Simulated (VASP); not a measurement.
# Si16HC16 (a cell with a defect) in VASP: single point with PBE

Aim: the single point of Si16HC16 (a cell with a defect) with PBE.

All numbers are computed with VASP 6.6.1; they aren't measurements. Logs are shortened: lines on timing, memory, paths and dates and some standing lists are left out, and cuts for length are marked.

## 1. The cell of the first run

The cell holds a defect, 33 atoms: a = 7.586 Å, b = 7.586 Å, c = 7.586 Å, α = 109.47°, β = 109.47°, γ = 109.47°.

## 2. Single point, PBE

Input file INCAR:

```
SYSTEM = Si16HC16
PREC = Accurate ; ENCUT = 520
EDIFF = 1E-6 ; ISMEAR = -1
SIGMA = 0.01 ; LREAL = Auto
LASPH = .True. ; NELM = 120
ALGO = Normal ; ISIF = 2
LWAVE = .False. ; LCHARG = .False.
GGA = PE ; NBANDS = 86
NELECT = 130.0 ; GGA_COMPAT = .False.
```

Input file KPOINTS:

```
Automatic mesh
0
Gamma
  1 1 1
  0.25 0.25 0.25
```

Input file POSCAR:

```
Si16HC16
1.0
   -4.3797050000      4.3797050000     -4.3797050000
    4.3797050000      4.3797050000      4.3797050000
    4.3797050000     -4.3797050000     -4.3797050000
Si C H
16 16 1
Direct
   -0.0001912229      0.0057751607      0.7554273633
   -0.0001908804      0.2538269130      0.4979689271
   -0.0001927070      0.5017760329      0.2514290346
   -0.0001909946      0.7483188936      0.0034804856
    0.2497966187      0.0038178370      0.5034689551
    0.2478284496      0.2538392426      0.2515070079
    0.2478269655      0.5018525220      0.0034915594
    0.2497963904      0.7538156109      0.7534711813
    0.4998079779      0.0038444370      0.2534983521
    0.4942095415      0.2538296529      0.0034833396
    0.4998083204      0.5038450078      0.7534981237
    0.5053995646      0.7594199838      0.5090736705
    0.7517903603      0.0058224241      0.0034873353
    0.7517918444      0.2538343336      0.7554762250
    0.7498193371      0.5038273126      0.5034833396
    0.7498189947      0.7538296529      0.2534804285
   -0.0001914513      0.0011272449      0.0034882486
   -0.0001914513      0.2538347902      0.7507765934
   -0.0001924787      0.5043601110      0.5023092880
   -0.0001923646      0.7526564004      0.2540128844
    0.2480974175      0.0032933725      0.7529467167
    0.2503319287      0.2538283971      0.5023307506
    0.2525594760      0.5066103767      0.2562638351
    0.2503311296      0.7526775205      0.0034817414
    0.5009733532      0.0055295962      0.5046578480
    0.4986423743      0.2538391284      0.2540191634
    0.4986421460      0.5043655908      0.0034924727
    0.5009730107      0.7550041612      0.7551829404
    0.7492840271      0.0033052454      0.2518071423
    0.7470503150      0.2538597919      0.0035132503
    0.7492849404      0.5021547113      0.7529592747
    0.7515160268      0.7550032479      0.5046565922
   -0.0001991002      0.2540346896      0.0036730784
```

Potentials or basis: VASP PAW PBE potentials, release 64 (Si, C, H).

On the command line:

```console
$ cat potpaw_PBE.64/Si/POTCAR potpaw_PBE.64/C/POTCAR potpaw_PBE.64/H/POTCAR > POTCAR
$ mpirun -np 1 vasp_std > vasp.out
```

OUTCAR:

```text
SYSTEM = Si16HC16
   PREC = Accurate
   ENCUT = 520
   EDIFF = 1E-6
   ISMEAR = -1
   LREAL = Auto
   LASPH = .True.
   NELM = 120
   ISIF = 2
   GGA = PE
   NELECT = 130.0

 ion  position               nearest neighbor table
   1  1.000  0.006  0.755-  18 1.89  17 1.89  21 1.90  32 1.90  10 3.06  12 3.06  14 3.07   7 3.07
                            13 3.07   6 3.07   5 3.11  16 3.11   8 3.11  15 3.11   4 3.13   2 3.13
   2  1.000  0.254  0.498-  22 1.89  29 1.89  19 1.89  18 1.92   6 3.06  13 3.06   3 3.06   8 3.10
                            15 3.10   5 3.10  16 3.10  11 3.10   9 3.10   1 3.13   7 3.13  14 3.13
   3  1.000  0.502  0.251-  23 1.89  30 1.89  19 1.90  20 1.90   2 3.06   4 3.06  14 3.07  13 3.07
                             7 3.07   6 3.07   5 3.11  16 3.11   8 3.11  15 3.11  12 3.13  10 3.13
   4  1.000  0.748  0.003-  24 1.89  31 1.89  20 1.89  17 1.92   7 3.06  14 3.06   3 3.06   5 3.10
                            16 3.10   8 3.10  15 3.10   9 3.10  11 3.10   1 3.13   6 3.13  13 3.13
   5  0.250  0.004  0.503-  20 1.90  25 1.90  22 1.90  21 1.90  16 3.10   9 3.10   8 3.10  11 3.10
                             4 3.10   2 3.10  12 3.10  10 3.10   1 3.11   6 3.11  14 3.11   3 3.11
   6  0.248  0.254  0.252-  17 1.89  23 1.89  26 1.90  22 1.90  10 3.06   2 3.06   3 3.07   7 3.07
                            13 3.07   1 3.07   9 3.11   5 3.11  15 3.11  11 3.11   4 3.13  12 3.13
   7  0.248  0.502  0.003-  18 1.89  23 1.89  27 1.90  24 1.90  10 3.06   4 3.06   3 3.07   6 3.07
                            14 3.07   1 3.07  11 3.11   8 3.11   9 3.11  16 3.11   2 3.13  12 3.13
   8  0.250  0.754  0.753-  19 1.90  28 1.90  24 1.90  21 1.90  15 3.10  11 3.10   5 3.10   9 3.10
                             2 3.10   4 3.10  12 3.10  10 3.10   1 3.11   7 3.11  13 3.11   3 3.11
   9  0.500  0.004  0.253-  25 1.90  26 1.90  29 1.90  24 1.90   5 3.10  15 3.10  16 3.10   8 3.10
[... 16 lines left out ...]
  18  1.000  0.254  0.751-  14 1.89   7 1.89   1 1.89   2 1.92
  19  1.000  0.504  0.502-   2 1.89   3 1.90  15 1.90   8 1.90
  20  1.000  0.753  0.254-   4 1.89   3 1.90   5 1.90  16 1.90
  21  0.248  0.003  0.753-  10 1.89   1 1.90   8 1.90   5 1.90
  22  0.250  0.254  0.502-   2 1.89   6 1.90   5 1.90  11 1.90
[... 8 lines left out ...]
  31  0.749  0.502  0.753-   4 1.89  14 1.90  15 1.90  11 1.90
  32  0.752  0.755  0.505-  12 1.89   1 1.90  15 1.90  16 1.90
  33  1.000  0.254  0.004-

  LATTYP: Found a body centered cubic cell.
 ALAT       =     8.7594100000

  Lattice vectors:

 A1 = (  -4.3797050000,   4.3797050000,  -4.3797050000)
 A2 = (   4.3797050000,   4.3797050000,   4.3797050000)
 A3 = (   4.3797050000,  -4.3797050000,  -4.3797050000)

Analysis of symmetry for initial positions (statically):
=====================================================================
 Subroutine PRICEL returns:
 Original cell was already a primitive cell.

 Routine SETGRP: Setting up the symmetry group for a
 body centered cubic supercell.

 Subroutine GETGRP returns: Found  1 space group operations
 (whereof  1 operations were pure point group operations)
 out of a pool of 48 trial point group operations.

The static configuration has the point symmetry C_1 .

Analysis of symmetry for dynamics (positions and initial velocities):
=====================================================================
 Subroutine PRICEL returns:
 Original cell was already a primitive cell.

 Routine SETGRP: Setting up the symmetry group for a
 body centered cubic supercell.

 Subroutine GETGRP returns: Found  1 space group operations
 (whereof  1 operations were pure point group operations)
 out of a pool of 48 trial point group operations.

The dynamic configuration has the point symmetry C_1 .

 Subroutine INISYM returns: Found  1 space group operations
 (whereof  1 operations are pure point group operations),
 and found     1 'primitive' translations

----------------------------------------------------------------------------------------

                                     Primitive cell

  volume of cell :     336.0428

  direct lattice vectors                    reciprocal lattice vectors
    -4.379705000  4.379705000 -4.379705000     0.000000000  0.114162940 -0.114162940
     4.379705000  4.379705000  4.379705000     0.114162940  0.114162940  0.000000000
     4.379705000 -4.379705000 -4.379705000     0.114162940  0.000000000 -0.114162940

  length of vectors
     7.585871582  7.585871582  7.585871582     0.161450778  0.161450778  0.161450778

  position of ions in fractional coordinates (direct lattice)
     0.999808777  0.005775161  0.755427363
     0.999809120  0.253826913  0.497968927
     0.999807293  0.501776033  0.251429035
     0.999809005  0.748318894  0.003480486
     0.249796619  0.003817837  0.503468955
     0.247828450  0.253839243  0.251507008
[... 25 lines left out ...]
     0.751516027  0.755003248  0.504656592
     0.999800900  0.254034690  0.003673078

  ion indices of the primitive-cell ions
   primitive index   ion index
                 1           1
                 2           2
                 3           3
                 4           4
                 5           5
                 6           6
[... 25 lines left out ...]
                32          32
                33          33

----------------------------------------------------------------------------------------

 KPOINTS: Automatic mesh

Automatic generation of k-mesh.
 Grid dimensions read from file:
 generate k-points for:    1    1    1

 Generating k-lattice:

  Cartesian coordinates                     Fractional coordinates (reciprocal lattice)
     0.000000000  0.114162940 -0.114162940     1.000000000  0.000000000  0.000000000
     0.114162940  0.114162940  0.000000000     0.000000000  1.000000000  0.000000000
     0.114162940  0.000000000 -0.114162940     0.000000000  0.000000000  1.000000000

  Length of vectors
     0.161450778  0.161450778  0.161450778

  Shift w.r.t. Gamma in fractional coordinates (k-lattice)
     0.250000000  0.250000000  0.250000000

 Subroutine IBZKPT returns following result:
 ===========================================

 Found      1 irreducible k-points:

 Following reciprocal coordinates:
            Coordinates               Weight
  0.250000  0.250000  0.250000      2.000000
   k-points           NKPTS =      1   k-points in BZ     NKDIM =      1   number of bands    NBANDS=     86
   number of dos      NEDOS =    301   number of ions     NIONS =     33
   total plane-waves  NPLWV = 175616
   dimension x,y,z NGX =    56 NGY =   56 NGZ =   56
   dimension x,y,z NGXF=   112 NGYF=  112 NGZF=  112
   ions per type =              16  16   1
   NGX,Y,Z   is equivalent  to a cutoff of  12.27, 12.27, 12.27 a.u.
   NGXF,Y,Z  is equivalent  to a cutoff of  24.55, 24.55, 24.55 a.u.
 SYSTEM =  Si16HC16
   PREC   = accura    normal or accurate (medium, high low for compatibility)
   ISTART =      0    job   : 0-new  1-cont  2-samecut
   ICHARG =      2    charge: 1-file 2-atom 10-const
   ISPIN  =      1    spin polarized calculation?
   LNONCOLLINEAR =      F non collinear calculations
   LSORBIT =      F    spin-orbit coupling
   LASPH  =      T    aspherical Exc in radial PAW
   ENCUT  =  520.0 eV  38.22 Ry    6.18 a.u.  14.10 14.10 14.10*2*pi/ulx,y,z
   NELM   =    120;   NELMIN=  2; NELMDL= -5     # of ELM steps
   EDIFF  = 0.1E-05   stopping-criterion for ELM
   LREAL  =      T    real-space projection
   EDIFFG = 0.1E-04   stopping-criterion for IOM
   NSW    =      0    number of steps for IOM
   IBRION =     -1    ionic relax: 0-MD 1-quasi-New 2-CG
   NFREE  =      0    steps in history (QN), initial steepest desc. (CG)
   ISIF   =      2    stress and relaxation
   ISYM   =      2    0-nonsym 1-usesym 2-fastsym
   POTIM  = 0.5000    time-step for ionic-motion
   TEBEG  =    0.0;   TEEND  =   0.0 temperature during run
   PSTRESS=    0.0 pullay stress
   NELECT =     130.0000    total number of electrons
   NUPDOWN=      -1.0000    fix difference up-down
   EMIN   =  10.00;   EMAX   =-10.00  energy-range for DOS
   EFERMI =   0.00;   METHOD = LEGACY
   ISMEAR =    -1;   SIGMA  =   0.01  broadening in eV -4-tet -1-fermi 0-gaus
   EFERMI_NEDOS =   21; number of points for ismear=-14 and -15
   IALGO  =     38    algorithm
   IMIX   =      4    mixing-type and parameters
     AMIX     =   0.40;   BMIX     =  1.00
     AMIX_MAG =   1.60;   BMIX_MAG =  1.00
  volume/ion in A,a.u.               =      10.18        68.72
  Fermi-wavevector in a.u.,A,eV,Ry     =   1.192864  2.254187 19.360078  1.422926
  Thomas-Fermi vector in A             =   2.328892
   LORBIT       =      0    0 simple, 1 ext, 2 COOP (PROOUT), +10 PAW based schemes
   GGA     = PE    functional components
   LHFCALC =     F    Hartree Fock is set to
   AEXX    =    0.0000 exact exchange contribution
   IVDW    =     0    specifies the selected vdW correction
   LEPSILON=     F    determine dielectric tensor
   LRPA    =     F    only Hartree local field effects (RPA)
 non-spin polarized calculation
  energy-cutoff  :      520.00
  volume of cell :      336.04
 maximum number of plane-waves:      9024
 NGX is ok and might be reduce to    56

 number of electron     130.0000001 magnetization

 Free energy of the ion-electron system (eV)
  ---------------------------------------------------
  ext. energy  EPLUGINS =         0.00000000
  ---------------------------------------------------
  free energy    TOTEN  =      -228.60741972 eV

  energy without entropy =     -228.60741972  energy(sigma->0) =     -228.60741972

 E-fermi :  10.4226     XC(G=0): -11.3627

 val. band max:       10.1088980705   @ k =   0.2500   0.2500   0.2500
 cond. band min:      11.5049387226   @ k =   0.2500   0.2500   0.2500
 fundamental gap:      1.3960406522
 Fermi energy:        10.4225512844

 k-point     1 :       0.2500    0.2500    0.2500
  band No.  band energies     occupation
      1      -6.3615      2.00000
      2      -6.1452      2.00000
      3      -6.1452      2.00000
      4      -6.1452      2.00000
      5      -3.6732      2.00000
      6      -3.4626      2.00000
[... 69 lines left out ...]
     76      11.6901      0.00000
     77      12.7404      0.00000
 [bands above 77 left out]

------------------------ aborting loop because EDIFF is reached ----------------------------------------

  FORCE on cell =-STRESS in cart. coord.  units (eV):
  Direction    XX          YY          ZZ          XY          YZ          ZX
  --------------------------------------------------------------------------------------
  -------------------------------------------------------------------------------------
  Total       17.3952531     17.3877407     17.3821705     -0.0036318     -0.0395277      0.0015090
  in kB       82.9367029     82.9008856     82.8743280     -0.0173155     -0.1884595      0.0071946
  external PRESSURE =      82.9039721 kB  Pullay stress =       0.0000000 kB

 VOLUME and BASIS-vectors are now :
 -----------------------------------------------------------------------------
  energy-cutoff  :      520.00
  volume of cell :      336.04
      direct lattice vectors                 reciprocal lattice vectors
    -4.379705000  4.379705000 -4.379705000     0.000000000  0.114162940 -0.114162940
     4.379705000  4.379705000  4.379705000     0.114162940  0.114162940  0.000000000
     4.379705000 -4.379705000 -4.379705000     0.114162940  0.000000000 -0.114162940

 POSITION                                       TOTAL-FORCE (eV/Angst)
 -----------------------------------------------------------------------------------
     -1.04502      1.09561     -7.66212         0.005328      0.000452      0.000537
     -1.08623      3.30960     -5.44814         0.006243      0.001147      0.000681
     -1.08005      5.47531     -3.28241         0.018845      0.000053     -0.000006
     -1.08621      7.64104     -1.11670         0.006014     -0.000096      0.000059
      1.12773     -1.09429     -3.28236         0.003885     -0.000601     -0.000607
      1.12785      1.09563     -1.07520         0.005445      0.001094     -0.004103
[... 25 lines left out ...]
      2.22552      4.38786     -2.19497        -0.007344     -0.001110      0.004139
     -3.25015      5.47534     -3.28232         0.003274      0.000079      0.000035
 -----------------------------------------------------------------------------------
    total drift:                               -0.223264     -0.008318     -0.002852

  FREE ENERGIE OF THE ION-ELECTRON SYSTEM (eV)
  ---------------------------------------------------
  free  energy   TOTEN  =      -228.6074197152 eV

  energy  without entropy=     -228.6074197152  energy(sigma->0) =     -228.60741972
```

Wall time 82 s (1 thread of Intel Xeon (Emerald Rapids), shared host); peak memory 0.4 GiB.

Results:

| Property | Result |
| --- | --- |
| Free energy | -228.6074 eV |
| Largest force | 0.019 eV/Å |

Forces on the atoms (eV/Å):
```
Si   0.005  0.000  0.001
Si   0.006  0.001  0.001
Si   0.019  0.000  0.000
Si   0.006  0.000  0.000
Si   0.004 -0.001 -0.001
Si   0.005  0.001 -0.004
Si   0.006  0.004  0.000
Si   0.004  0.001  0.001
Si   0.001  0.000  0.001
Si   0.003  0.000  0.000
Si   0.001  0.000  0.001
Si   0.003  0.000  0.000
Si   0.006 -0.003  0.001
Si   0.006  0.000  0.004
Si   0.004  0.000  0.001
Si   0.004 -0.001  0.000
C   -0.002  0.008  0.009
C   -0.001 -0.010 -0.009
C   -0.004 -0.005 -0.005
C   -0.007  0.006  0.003
C   -0.004  0.003 -0.003
C   -0.002 -0.005 -0.002
C   -0.011  0.001  0.000
C   -0.002 -0.001  0.003
C   -0.007  0.005  0.000
C   -0.008 -0.005  0.003
C   -0.009 -0.001  0.003
C   -0.008  0.003 -0.004
C   -0.002  0.000 -0.005
C   -0.010 -0.002 -0.001
C   -0.003  0.003 -0.002
C   -0.007 -0.001  0.004
H    0.003  0.000  0.000
```

Caveat: the k points lie up to 1.01 Å⁻¹ apart, too coarse for converged energies, forces and pressures; the cell carries a net charge on a neutralising background, which shifts energy and pressure; the cell is charged against a uniform background, so pressure and absolute levels hang on convention.
